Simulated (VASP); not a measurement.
Wanted: the native input for a VASP 6.6.1 run.

```
Task                   : single point
Functional             : PBE
Potentials or basis    : VASP PAW PBE potentials, release 64 (Ga_d, Bi_d, P)
Cutoff                 : 520 eV
k mesh                 : 8 × 8 × 8
Occupations            : gaussian, width 0.1 eV
Spin                   : no spin polarisation
Dipole correction      : no
Further INCAR settings : ALGO = Normal; EDIFF = 1e-06; NBANDS = 33
```

The structure of GaBiP4 lies in POSCAR:

```
GaBiP4
1.0
    0.0000000000      4.0205858803      4.0205858803
    4.0205858803      0.0000000000      4.0205858803
    4.0205858803      4.0205858803      0.0000000000
Ga Bi P
1 1 4
Direct
    0.2500000000      0.2500000000      0.2500000000
    0.0000000000      0.0000000000      0.0000000000
    0.6008216318      0.1975351045      0.6008216318
    0.6008216318      0.6008216318      0.1975351045
    0.6008216318      0.6008216318      0.6008216318
    0.1975351045      0.6008216318      0.6008216318
```

These files were run (other wordings do the same):

INCAR

```
SYSTEM = GaBiP4
  PREC = Accurate
  ENCUT = 520
  EDIFF = 1E-6
  ISMEAR = 0
  SIGMA = 0.1
  LREAL = .FALSE.
  LASPH = .TRUE.
  NELM = 60
  ALGO = Normal
  ISIF = 2
  LWAVE = .FALSE.
  LCHARG = .TRUE.
  GGA = PE
  LELF = .TRUE.
  LVHAR = .TRUE.
  NBANDS = 33
```

KPOINTS

```
Automatic mesh
0
G
  8 8 8
  0 0 0
```

Potentials or basis: VASP PAW PBE potentials, release 64 (Ga_d, Bi_d, P).

Command:

```console
$ cat potpaw_PBE.64/Ga_d/POTCAR potpaw_PBE.64/Bi_d/POTCAR potpaw_PBE.64/P/POTCAR > POTCAR
$ mpirun -np 1 vasp_std > vasp.out
```

Results of the run:

| Item | Value |
| --- | --- |
| Pressure | -0.2 GPa |
| Largest force | 0.089 eV/Å |
| Band gap on the k mesh | zero (bands 24 and 25 overlap by 1.64 eV) |

Caveat: spin-orbit coupling is left out, which moves the levels of the heavy elements.

It took 2 min on 1 thread of Intel Xeon 8259CL, on a shared host, peak memory 0.33 GiB.
